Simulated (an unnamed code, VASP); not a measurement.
CuO in VASP and in the unnamed code

INCAR

```
SYSTEM = CuO
  PREC = Accurate
  ENCUT = 520
  EDIFF = 1E-6
  ISMEAR = -1
  SIGMA = 0.08
  LREAL = .FALSE.
  LASPH = .TRUE.
  NELM = 60
  ALGO = Normal
  ISIF = 2
  LWAVE = .FALSE.
  LCHARG = .FALSE.
  GGA = PE
  NBANDS = 16
```

File KPOINTS:

```
regular mesh
0
G
  12 12 12
  0 0 0
```

The input POSCAR:

```
CuO
1.0
    2.6368332336      0.0000000000      0.0000000000
    0.0000000000      2.6368332336      0.0000000000
    0.0000000000      0.0000000000      2.6368332336
Cu O
1 1
Direct
    0.0758485586      0.0000000000      0.0000000000
    0.5000000000      0.5000000000      0.5000000000
```

Input for the unnamed code:

```yaml
crystal:
  lattice:
    - [2.6368332336, 0.0, 0.0]
    - [0.0, 2.6368332336, 0.0]
    - [0.0, 0.0, 2.6368332336]
  atoms:
    - { symbol: Cu, position: [0.0758485586, 0.0, 0.0] }
    - { symbol: O, position: [0.5, 0.5, 0.5] }
kpoints:
  mp_grid: { grid: [12, 12, 12] }
scf:
  occupations: { method: fermi_dirac, width: 0.08 }
hamiltonian:
  xc: pbe
  pseudopotentials: { kind: all_electron, lapw: { basis_error: 0.00025 } }
output:
  forces: true
  stress: true
  eigenvalues: true
```

Alike in both runs: task single point; functional PBE; k mesh 12 × 12 × 12; occupations fermi-dirac, width 0.08 eV; no spin polarisation.

```csv
,VASP,unnamed code
version,VASP 6.6.1,unnamed code
potentials or method,"VASP PAW PBE potentials, release 64 (Cu, O), cutoff 520 eV","all-electron LAPW, scalar-relativistic"
```

The unnamed code gave:

| Quantity | Value |
| --- | --- |
| pressure (GPa) | 2.5 |
| traceless stress, the component that is largest in VASP (GPa) | 0.23 |
| rms of the force components (eV/Å) | 0.009 |

Question: Estimate VASP's values.

Answer: Pressure (GPa): 2.6; traceless stress, the component that is largest in VASP (GPa): 0.16; rms of the force components (eV/Å): 0.009.

Atom by atom the forces differ by 0.018 eV/Å (rms over components). The unnamed code ran all-electron here, and VASP with PAW potentials.

Cost of the runs:

- unnamed code: 54 s of wall time on 1 thread of an Arm Neoverse V2, started by `dft run input.yaml --threads 1 --pin off --max-ram 2048MiB --backend cpu --events-out ev --progress --plain --runs-dir out`.

Each run was timed once on a host shared with other jobs, which can slow it. A run may also have computed things that aren't shown. The unnamed code was a development build. These times show the scale of the cost.
